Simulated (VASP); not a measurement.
# CmN2 (P-3m1) in VASP: single point with PBEsol

Aim: the single point of CmN2 with PBEsol.

Everything below comes from runs of VASP 6.6.1. Logs are shortened: lines on timing, memory, paths and dates and some standing lists are left out, and cuts for length are marked.

**1. The cell of the first run**

Symmetry: P-3m1, No. 164, trigonal system. Conventional cell: a = 3.441 Å, b = 3.441 Å, c = 7.526 Å, α = 90.00°, β = 90.00°, γ = 120.00°. Cm (site symmetry -3m) has 6 N at 2.16 Å within 2.9 Å. Within 2.9 Å of N (site symmetry 3m) lie 3 Cm at 2.16 Å and 3 N at 2.61 Å.

**2. Single point, PBEsol, collinear spin**

INCAR

```
PREC = Accurate ; ENCUT = 520
EDIFF = 1E-7 ; ISMEAR = 0
SIGMA = 0.05 ; LREAL = F
LASPH = T ; NELM = 150
ALGO = Normal ; ISIF = 2
LWAVE = F ; LCHARG = T
ISPIN = 2 ; MAGMOM = 5.03 0 0
LORBIT = 11 ; LMAXMIX = 6
GGA = PS ; LELF = T
LVHAR = T ; NBANDS = 25
```

KPOINTS

```
regular mesh
0
Gamma
  10 10 4
```

POSCAR

```
CmN2
1.0
    3.4408608885      0.0000000000      0.0000000000
   -1.7204304443      2.9798729403      0.0000000000
    0.0000000000      0.0000000000      7.5258159939
Cm N
1 2
Direct
    0.0000000000      0.0000000000      0.0000000000
    0.3333333333      0.6666666667      0.1126985535
    0.6666666667      0.3333333333      0.8873014465
```

Potentials or basis: VASP PAW PBE potentials, release 64 (Cm, N).

Launch:

```
> cat potpaw_PBE.64/Cm/POTCAR potpaw_PBE.64/N/POTCAR > POTCAR
> mpirun -np 1 vasp_std > vasp.out
```

OUTCAR:

```text
PREC = Accurate
   ENCUT = 520
   EDIFF = 1E-7
   ISMEAR = 0
   LREAL = F
   LASPH = T
   NELM = 150
   ISIF = 2
   ISPIN = 2
   LORBIT = 11
   GGA = PS

 ion  position               nearest neighbor table
   1  0.000  0.000  0.000-   2 2.16   3 2.16   2 2.16   3 2.16   3 2.16   2 2.16
   2  0.333  0.667  0.113-   1 2.16   1 2.16   1 2.16
   3  0.667  0.333  0.887-   1 2.16   1 2.16   1 2.16

  LATTYP: Found a hexagonal cell.
 ALAT       =     3.4408608885
 C/A-ratio  =     2.1871898451

  Lattice vectors:

 A1 = (   3.4408608885,   0.0000000000,   0.0000000000)
 A2 = (  -1.7204304443,   2.9798729403,   0.0000000000)
 A3 = (   0.0000000000,   0.0000000000,   7.5258159939)

Analysis of symmetry for initial positions (statically):
=====================================================================
 Subroutine PRICEL returns:
 Original cell was already a primitive cell.

 Routine SETGRP: Setting up the symmetry group for a
 hexagonal supercell.

 Subroutine GETGRP returns: Found 12 space group operations
 (whereof 12 operations were pure point group operations)
 out of a pool of 24 trial point group operations.

The static configuration has the point symmetry D_3d.

Analysis of symmetry for dynamics (positions and initial velocities):
=====================================================================
 Subroutine PRICEL returns:
 Original cell was already a primitive cell.

 Routine SETGRP: Setting up the symmetry group for a
 hexagonal supercell.

 Subroutine GETGRP returns: Found 12 space group operations
 (whereof 12 operations were pure point group operations)
 out of a pool of 24 trial point group operations.

The dynamic configuration has the point symmetry D_3d.

Analysis of structural, dynamic, and magnetic symmetry:
=====================================================================
 Subroutine PRICEL returns:
 Original cell was already a primitive cell.

 Routine SETGRP: Setting up the symmetry group for a
 hexagonal supercell.

 Subroutine GETGRP returns: Found 12 space group operations
 (whereof 12 operations were pure point group operations)
 out of a pool of 24 trial point group operations.

The overall configuration has the point symmetry D_3d.

 Subroutine INISYM returns: Found 12 space group operations
 (whereof 12 operations are pure point group operations),
 and found     1 'primitive' translations

----------------------------------------------------------------------------------------

                                     Primitive cell

  volume of cell :      77.1647

  direct lattice vectors                    reciprocal lattice vectors
     3.440860889  0.000000000  0.000000000     0.290624943  0.167792389  0.000000000
    -1.720430444  2.979872940  0.000000000     0.000000000  0.335584778  0.000000000
     0.000000000  0.000000000  7.525815994     0.000000000  0.000000000  0.132875957

  length of vectors
     3.440860889  3.440860888  7.525815994     0.335584778  0.335584778  0.132875957

  position of ions in fractional coordinates (direct lattice)
     0.000000000  0.000000000  0.000000000
     0.333333333  0.666666667  0.112698554
     0.666666667  0.333333333  0.887301446

  ion indices of the primitive-cell ions
   primitive index   ion index
                 1           1
                 2           2
                 3           3

----------------------------------------------------------------------------------------

 KPOINTS: regular mesh

Automatic generation of k-mesh.
 Grid dimensions read from file:
 generate k-points for:   10   10    4

 Generating k-lattice:

  Cartesian coordinates                     Fractional coordinates (reciprocal lattice)
     0.029062494  0.016779239  0.000000000     0.100000000  0.000000000  0.000000000
     0.000000000  0.033558478  0.000000000     0.000000000  0.100000000  0.000000000
     0.000000000  0.000000000  0.033218989     0.000000000  0.000000000  0.250000000

  Length of vectors
     0.033558478  0.033558478  0.033218989

  Shift w.r.t. Gamma in fractional coordinates (k-lattice)
     0.000000000  0.000000000  0.000000000

 Subroutine IBZKPT returns following result:
 ===========================================

 Found     50 irreducible k-points:

 Following reciprocal coordinates:
            Coordinates               Weight
  0.000000  0.000000  0.000000      1.000000
  0.100000  0.000000  0.000000      6.000000
  0.200000  0.000000  0.000000      6.000000
  0.300000  0.000000  0.000000      6.000000
  0.400000  0.000000  0.000000      6.000000
  0.500000  0.000000  0.000000      3.000000
[... 16 lines left out ...]
  0.000000  0.400000  0.250000      6.000000
  0.500000  0.000000  0.250000      6.000000
 [... further k-points ...]
   k-points           NKPTS =     50   k-points in BZ     NKDIM =     50   number of bands    NBANDS=     25
   number of dos      NEDOS =    301   number of ions     NIONS =      3
   total plane-waves  NPLWV =  43904
   dimension x,y,z NGX =    28 NGY =   28 NGZ =   56
   dimension x,y,z NGXF=    56 NGYF=   56 NGZF=  112
   ions per type =               1   2
   NGX,Y,Z   is equivalent  to a cutoff of  13.53, 13.53, 12.37 a.u.
   NGXF,Y,Z  is equivalent  to a cutoff of  27.06, 27.06, 24.74 a.u.
 SYSTEM =  unknown system
   PREC   = accura    normal or accurate (medium, high low for compatibility)
   ISTART =      0    job   : 0-new  1-cont  2-samecut
   ICHARG =      2    charge: 1-file 2-atom 10-const
   ISPIN  =      2    spin polarized calculation?
   LNONCOLLINEAR =      F non collinear calculations
   LSORBIT =      F    spin-orbit coupling
   LASPH  =      T    aspherical Exc in radial PAW
   ENCUT  =  520.0 eV  38.22 Ry    6.18 a.u.   6.40  6.40 13.99*2*pi/ulx,y,z
   NELM   =    150;   NELMIN=  2; NELMDL= -5     # of ELM steps
   EDIFF  = 0.1E-06   stopping-criterion for ELM
   LREAL  =      F    real-space projection
   EDIFFG = 0.1E-05   stopping-criterion for IOM
   NSW    =      0    number of steps for IOM
   IBRION =     -1    ionic relax: 0-MD 1-quasi-New 2-CG
   NFREE  =      0    steps in history (QN), initial steepest desc. (CG)
   ISIF   =      2    stress and relaxation
   ISYM   =      2    0-nonsym 1-usesym 2-fastsym
   POTIM  = 0.5000    time-step for ionic-motion
   TEBEG  =    0.0;   TEEND  =   0.0 temperature during run
   PSTRESS=    0.0 pullay stress
   NELECT =      28.0000    total number of electrons
   NUPDOWN=      -1.0000    fix difference up-down
   EMIN   =  10.00;   EMAX   =-10.00  energy-range for DOS
   EFERMI =   0.00;   METHOD = LEGACY
   ISMEAR =     0;   SIGMA  =   0.05  broadening in eV -4-tet -1-fermi 0-gaus
   EFERMI_NEDOS =   21; number of points for ismear=-14 and -15
   IALGO  =     38    algorithm
   IMIX   =      4    mixing-type and parameters
     AMIX     =   0.40;   BMIX     =  1.00
     AMIX_MAG =   1.60;   BMIX_MAG =  1.00
  volume/ion in A,a.u.               =      25.72       173.58
  Fermi-wavevector in a.u.,A,eV,Ry     =   1.167673  2.206583 18.551013  1.363461
  Thomas-Fermi vector in A             =   2.304170
   LORBIT       =     11    0 simple, 1 ext, 2 COOP (PROOUT), +10 PAW based schemes
   GGA     = PS    functional components
   LHFCALC =     F    Hartree Fock is set to
   AEXX    =    0.0000 exact exchange contribution
   IVDW    =     0    specifies the selected vdW correction
   LEPSILON=     F    determine dielectric tensor
   LRPA    =     F    only Hartree local field effects (RPA)
 spin polarized calculation
 Gauss-broadening in eV      SIGMA  =   0.05
  energy-cutoff  :      520.00
  volume of cell :       77.16
 maximum number of plane-waves:      2103
 NGX is ok and might be reduce to    28
   NGX = 13   NGY = 13   NGZ = 27

 number of electron      28.0000000 magnetization       4.0000139

 Free energy of the ion-electron system (eV)
  ---------------------------------------------------
  ext. energy  EPLUGINS =         0.00000000
  ---------------------------------------------------
  free energy    TOTEN  =       -35.70632160 eV

  energy without entropy =      -35.70632078  energy(sigma->0) =      -35.70632119

 E-fermi :   1.2561     XC(G=0):  -7.2316

 val. band max:        1.1122417908   @ k =   0.3000   0.2000   0.0000
 cond. band min:       1.3931267377   @ k =   0.3000   0.1000   0.0000
 fundamental gap:      0.2808849470
 Fermi energy:         1.2560781614

 spin component 1

 k-point     1 :       0.0000    0.0000    0.0000
  band No.  band energies     occupation
      1     -49.2780      1.00000
      2     -19.5899      1.00000
      3     -18.7409      1.00000
      4     -18.7409      1.00000
      5     -12.7481      1.00000
      6      -9.5847      1.00000
[... 17 lines left out ...]
     24       9.2408      0.00000
     25      12.6148      0.00000
[... 621 lines left out ...]
      3     -19.1827      1.00000
      4     -19.0441      1.00000
      5     -11.9130      1.00000
      6      -8.5152      1.00000
[... 17 lines left out ...]
     24      10.3360      0.00000
     25      11.9110      0.00000

 [... further k-points ...]

 spin component 2

 k-point     1 :       0.0000    0.0000    0.0000
  band No.  band energies     occupation
      1     -46.5987      1.00000
      2     -18.0196      1.00000
      3     -16.8865      1.00000
      4     -16.8865      1.00000
      5     -13.2979      1.00000
      6      -9.8466      1.00000
[... 17 lines left out ...]
     24       9.0678      0.00000
     25      12.8069      0.00000
[... 621 lines left out ...]
      3     -17.4307      1.00000
      4     -17.1592      1.00000
      5     -12.5842      1.00000
      6      -8.5664      1.00000
[... 17 lines left out ...]
     24      10.4073      0.00000
     25      11.9171      0.00000

 [... further k-points ...]
[... 5 lines left out ...]
  --------------------------------------------------------------------------------------
  -------------------------------------------------------------------------------------
  Total       -0.1267232     -0.1267232     -0.0254468      0.0000000      0.0000000     -0.0000000
  in kB       -2.6311670     -2.6311670     -0.5283540      0.0000000      0.0000000     -0.0000000
  external PRESSURE =      -1.9302293 kB  Pullay stress =       0.0000000 kB

 VOLUME and BASIS-vectors are now :
 -----------------------------------------------------------------------------
  energy-cutoff  :      520.00
  volume of cell :       77.16
      direct lattice vectors                 reciprocal lattice vectors
     3.440860889  0.000000000  0.000000000     0.290624943  0.167792389  0.000000000
    -1.720430444  2.979872940  0.000000000     0.000000000  0.335584778  0.000000000
     0.000000000  0.000000000  7.525815994     0.000000000  0.000000000  0.132875957

 POSITION                                       TOTAL-FORCE (eV/Angst)
 -----------------------------------------------------------------------------------
      0.00000      0.00000      0.00000         0.000000      0.000000      0.000000
     -0.00000      1.98658      0.84815        -0.000000      0.000000      0.020115
      1.72043      0.99329      6.67767         0.000000      0.000000     -0.020115
 -----------------------------------------------------------------------------------
    total drift:                               -0.000000     -0.000000      0.000000

  FREE ENERGIE OF THE ION-ELECTRON SYSTEM (eV)
  ---------------------------------------------------
  free  energy   TOTEN  =       -35.7063215965 eV

  energy  without entropy=      -35.7063207829  energy(sigma->0) =      -35.70632119

 total charge

# of ion       s       p       d       f       tot
--------------------------------------------------
    1        2.225   6.292   1.419   7.046  16.982
    2        1.308   2.319   0.000   0.000   3.627
    3        1.308   2.319   0.000   0.000   3.627
--------------------------------------------------
tot          4.841  10.930   1.419   7.046  24.235

 magnetization (x)

# of ion       s       p       d       f       tot
--------------------------------------------------
    1        0.019  -0.122   0.082   4.972   4.951
    2       -0.016  -0.401   0.000   0.000  -0.418
    3       -0.016  -0.401   0.000   0.000  -0.418
--------------------------------------------------
tot         -0.014  -0.925   0.082   4.972   4.115
```

Run time: 4.1 min. Hardware: 1 thread of Intel Xeon Platinum 8488C (Sapphire Rapids), shared host; peak memory 0.36 GiB.

Results:

* Free energy: -35.7063 eV
* Pressure: -0.2 GPa
* Largest force: 0.020 eV/Å
* Band gap on the k mesh: 0.28 eV (least direct gap 0.36 eV)
* Net moment: 4.00 μB per cell
* Site moments: Cm +4.95; N -0.42 μB
* Valence electrons inside the program's atomic spheres: Cm 16.98; N 3.63

Forces on the atoms (eV/Å):
```
Cm   0.000  0.000  0.000
N    0.000  0.000  0.020
N    0.000  0.000 -0.020
```

Stress tensor (GPa, compression positive):
```
-0.26  0.00  0.00
 0.00 -0.26  0.00
 0.00  0.00 -0.05
```

Levels at points of the mesh, in eV from the valence-band top:
Spin up:
| k point | band 14 | band 15 | band 16 | band 17 | band 18 | band 19 |
| --- | --- | --- | --- | --- | --- | --- |
| (0.00, 0.00, 0.00) | -1.22 | -1.22 | -1.09 | 1.95 | 2.78 | 2.78 |
| (0.50, 0.00, 0.00) | -1.20 | -1.10 | -0.66 | 0.73 | 1.90 | 2.26 |
| (0.00, 0.00, 0.50) | -1.22 | -1.22 | -1.09 | 1.87 | 2.78 | 2.78 |
| (0.50, 0.00, 0.50) | -1.20 | -1.10 | -0.65 | 0.72 | 1.90 | 2.27 |
Spin down:
```
           k point  band 8  band 9  band 10  band 11  band 12  band 13  band 14  band 15  band 16  band 17
(0.00, 0.00, 0.00)   -4.43   -3.29    -2.25    -1.47    -1.47     1.51     1.76     1.76     1.98     3.46
(0.50, 0.00, 0.00)   -2.67   -1.69    -1.22    -1.21    -1.15     1.30     1.35     1.72     1.88     2.31
(0.00, 0.00, 0.50)   -4.43   -3.26    -2.28    -1.47    -1.47     1.49     1.76     1.76     1.98     3.39
(0.50, 0.00, 0.50)   -2.67   -1.69    -1.22    -1.21    -1.15     1.30     1.35     1.72     1.88     2.30
```

Caveat: the magnetic or orbital state may not be the lowest; the PAW data sets were made with another functional, which shifts forces and pressure a little; spin-orbit coupling is left out, which moves the levels of the heavy elements.
